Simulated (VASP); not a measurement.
The system is BaAgF3.

```
Ba Ag F
1.0
     4.48710    0.00000    0.00000
    -2.24355    3.88595    0.00000
     0.00000    0.00000    5.99703
Ba Ag F
1 1 3
Direct
  0.00000 0.00000 0.00000
  0.00000 0.00000 0.50000
  0.50000 0.00000 0.00000
  0.00000 0.50000 0.00000
  0.50000 0.50000 0.00000
```

The cell was generated, and may not be a known phase.

| Property | Result |
| --- | --- |
| Program | VASP 6.6.1 |
| Task | relaxation of cell and atoms |
| Functional | PBE |
| Potentials or basis | VASP PAW PBE potentials, release 64 (Ba_sv, Ag, F) |
| Cutoff | 600 eV |
| k mesh | 3 × 3 × 2 |
| Occupations | gaussian, width 0.15 eV |
| Spin | no spin polarisation |

At the start: pressure 24.2 GPa; volume 20.91 Å³/atom.

**Question.** How do energy, volume and symmetry change on relaxing?

**Answer.** Over 6 steps the energy falls by 603.3 meV/atom and the volume is 30.51 Å³/atom (+45.9 %); space group P6/mmm (No. 191, to 0.1 Å) before and after.

Step by step:
```tsv
step	energy change (eV)	largest force (eV/Å)	pressure (GPa)	volume (Å³)
1	0.0000	0.0000	24.18	104.57
2	-2.6851	0.0000	-2.96	158.54
3	-2.9377	0.0000	1.04	141.37
4	-2.9402	0.0000	0.62	142.86
5	-2.9720	0.0000	0.46	145.39
6	-3.0164	0.0000	0.11	152.54
```

Final structure:
```
Ba Ag F
1.0
     5.18417    0.00000    0.00000
    -2.59208    4.48962    0.00000
     0.00000    0.00000    6.55400
Ba Ag F
1 1 3
Direct
  0.00000 0.00000 0.00000
  0.00000 0.00000 0.50000
  0.50000 0.00000 0.00000
  0.00000 0.50000 0.00000
  0.50000 0.50000 0.00000
```

Caveat: the k points lie up to 0.48 Å⁻¹ apart in the final cell; the volume moved by over 15 % at a fixed basis, so the end points are rough.

Time and hardware: the PBE cell relaxation behind this (5 atoms in its input) took 4.2 min of wall time on one MPI rank of Intel Xeon (Emerald Rapids). The command was `mpirun -np 1 vasp_std > vasp.out`. The host was shared with other jobs.
